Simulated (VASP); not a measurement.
The system is Zn2CdSe3.

```
Zn Cd Se
1.0
     4.24591   -0.08809    0.04515
    -2.19924    3.66143   -0.09479
     0.22402   -0.41379   20.44176
Zn Cd Se
4 2 6
Cartesian
  0.1461 -0.1265 3.1407
  0.0760 -0.4645 17.1312
  2.0735 1.0342 13.8158
  2.1311 0.8906 20.5506
  -0.2111 -0.0945 10.3962
  2.1315 1.1688 6.6309
  -0.0235 -0.3079 5.4814
  0.2944 -0.3621 13.0356
  0.2129 -0.5208 19.6010
  2.3672 1.0263 2.5574
  2.5705 0.9741 9.3606
  2.3292 0.9589 16.3066
```

| Quantity | Value |
| --- | --- |
| Program | VASP 6.6.1 |
| Task | relaxation of cell and atoms |
| Functional | PBE |
| Potentials or basis | VASP PAW PBE potentials, release 64 (Zn, Cd, Se) |
| Cutoff | 600 eV |
| k mesh | 6 × 6 × 1 |
| Occupations | gaussian, width 0.1 eV |
| Spin | no spin polarisation |

At the start: pressure 2.2 GPa; volume 26.14 Å³/atom.

Task: Where does the relaxation end?

Result: Over 27 steps the energy falls by 208.4 meV/atom and the volume is 25.65 Å³/atom (-1.9 %); space group P1 (No. 1, to 0.1 Å) before, P3m1 (No. 156, to 0.1 Å).

The path:
| step | energy change (eV) | largest force (eV/Å) | pressure (GPa) | volume (Å³) |
| --- | --- | --- | --- | --- |
| 1 | 0.0000 | 6.8519 | 2.24 | 313.67 |
| 2 | -1.3167 | 1.5584 | -2.43 | 330.28 |
| 3 | -1.4712 | 1.1456 | -1.69 | 323.93 |
| 4 | -1.4732 | 1.0894 | -1.82 | 324.74 |
| 5 | -1.9147 | 0.8829 | -0.57 | 313.06 |
| 6 | -2.0938 | 0.7160 | 1.40 | 300.71 |
| 7 | -2.3204 | 0.5036 | 0.43 | 305.29 |
| 8 | -2.3671 | 0.3851 | -0.07 | 308.44 |
| 9 | -2.4479 | 0.1892 | -0.19 | 308.90 |
| 10 | -2.4533 | 0.2439 | -0.20 | 309.03 |
| 11 | -2.4715 | 0.1360 | 0.11 | 307.10 |
| 12 | -2.4740 | 0.1317 | 0.30 | 306.08 |
| 13 | -2.4812 | 0.0924 | -0.09 | 308.38 |
| 14 | -2.4813 | 0.0913 | -0.16 | 308.76 |
| 15 | -2.4860 | 0.0821 | -0.05 | 308.12 |
| 16 | -2.4873 | 0.1049 | 0.05 | 307.57 |
| 17 | -2.4915 | 0.0773 | 0.02 | 307.72 |
| 18 | -2.4930 | 0.0681 | -0.01 | 307.88 |
| 19 | -2.4961 | 0.0542 | -0.01 | 307.84 |
| 20 | -2.4967 | 0.0622 | -0.01 | 307.81 |
| 21 | -2.4984 | 0.0392 | 0.02 | 307.67 |
| 22 | -2.4990 | 0.0420 | 0.04 | 307.54 |
| 23 | -2.4996 | 0.0277 | -0.06 | 308.14 |
| 24 | -2.4996 | 0.0289 | -0.07 | 308.20 |
| 25 | -2.5002 | 0.0254 | 0.01 | 307.74 |
| 26 | -2.5003 | 0.0301 | 0.05 | 307.51 |
| 27 | -2.5008 | 0.0246 | 0.01 | 307.75 |

Final structure:
```xyz
12
Lattice="4.1489 -0.0049 0.0014 -2.0728 3.6015 0.0031 -0.0118 0.0195 20.6103" Properties=species:S:1:pos:R:3 pbc="T T T"
Zn   -2.0571    3.5820    3.2028
Zn    4.1256    0.0146   17.2526
Zn    2.0532    1.2281   13.9776
Zn    2.0649    1.2047   20.5322
Cd    0.0004    0.0336   10.5140
Cd    2.0716    1.1880    6.7677
Se    2.0725    3.5883    5.6891
Se    4.1287    0.0233   13.1892
Se    2.0644    3.6039   19.7453
Se    2.0916    1.1810    2.4150
Se    2.0782    1.2348    9.4307
Se    2.0534    1.2180   16.4653
```

Timing: the PBE cell relaxation behind this (12 atoms in its input) took 78 min on 4 MPI ranks of virtual AMD Turin. Launch command: `mpirun -np 4 vasp_std > vasp.out`. The host was shared, so the time is rough.
